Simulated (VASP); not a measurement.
Input of a VASP 6.6.1 run:

Contents of INCAR:

```
SYSTEM = P
PREC     = Accurate       ! precision mode
ENCUT    = 520            ! plane-wave cutoff, eV
EDIFF    = 1E-6           ! SCF threshold, eV
ISMEAR   = -1             ! smearing method
SIGMA    = 0.05           ! smearing width, eV
LREAL    = .False.        ! projectors in reciprocal space
LASPH    = .True.         ! aspherical terms in the spheres
NELM     = 60             ! most SCF steps
ALGO     = Normal         ! electronic algorithm
ISIF     = 2              ! what is computed and relaxed
LWAVE    = .False.        ! write WAVECAR
LCHARG   = .False.        ! write CHGCAR
GGA      = PE             ! functional
IBRION   = 2              ! ionic algorithm
NSW      = 80             ! ionic steps
EDIFFG   = -0.02          ! ionic threshold
KPAR     = 4
```

The input KPOINTS:

```
Automatic mesh
0
Gamma
  15 15 11
  0 0 0
```

File POSCAR:

```
P
1.0
    1.6554500000     -5.1595000000      0.0000000000
    1.6554500000      5.1595000000      0.0000000000
    0.0000000000      0.0000000000      4.4033400000
P
4
Direct
    0.8957285352      0.1042714648      0.0774954079
    0.6042714648      0.3957285352      0.5774954079
    0.1042714648      0.8957285352      0.9225045921
    0.3957285352      0.6042714648      0.4225045921
```

Potentials or basis: VASP PAW PBE potentials, release 64 (P).

Command:

```bash
$ cat potpaw_PBE.64/P/POTCAR > POTCAR
$ mpirun -np 4 vasp_std > vasp.out
```

What does it give for the band gap on the k mesh?

Zero (bands 10 and 11 overlap by 0.15 eV).

What does it give for the energy gained by relaxing?

2.9 meV/atom.

Final structure:
```yaml
crystal:
  lattice:
    - [1.65545, -5.15950, 0.00000]
    - [1.65545, 5.15950, 0.00000]
    - [0.00000, 0.00000, 4.40334]
  atoms:
    - { symbol: P, position: [0.89651, 0.10349, 0.08108] }
    - { symbol: P, position: [0.60349, 0.39651, 0.58108] }
    - { symbol: P, position: [0.10349, 0.89651, 0.91892] }
    - { symbol: P, position: [0.39651, 0.60349, 0.41892] }
```

Caveat: the cell differs from its parent crystal (z stretched by +2 %).

Timing: the PBE relaxation behind this (4 atoms in its input) took 5.7 min of wall time on 4 MPI ranks of Intel Xeon Platinum 8488C (Sapphire Rapids). The host was shared, so the time is rough.
